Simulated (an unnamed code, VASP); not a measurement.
AlAg in VASP and in the unnamed code

```xyz
2
Lattice="2.9264 0.0000 0.0000 -1.4632 2.5343 0.0000 0.0000 0.0000 4.4276" Properties=species:S:1:pos:R:3 pbc="T T T"
Al    0.0388   -0.0818    2.2553
Ag    1.5355    0.7316    0.0191
```

Alike in both runs: task single point; functional LDA; k mesh 7 × 7 × 4; occupations fermi-dirac, width 0.1 eV; no spin polarisation.

|  | VASP | unnamed code |
| --- | --- | --- |
| version | VASP 6.6.1 | unnamed code |
| potentials or method | VASP PAW LDA potentials, release 64 (Al, Ag) | plane waves, PAW |
| plane-wave cutoff (eV) | 520 | 420 |
| valence electrons in the cell | 14 | 22 |

The unnamed code gave:

```
rms of the force components (eV/Å) : 0.066
```

Q: What did VASP give for the same quantities?

A: rms of the force components (eV/Å): 0.067.

LDA's correlation is that of Perdew and Zunger in VASP and of Perdew and Wang (1992) in the unnamed code. Atom by atom the forces differ by 0.001 eV/Å (rms over components). VASP's potentials hold 14 valence electrons a cell and the unnamed code's 22, so a difference there can come from the potentials and not from the codes.
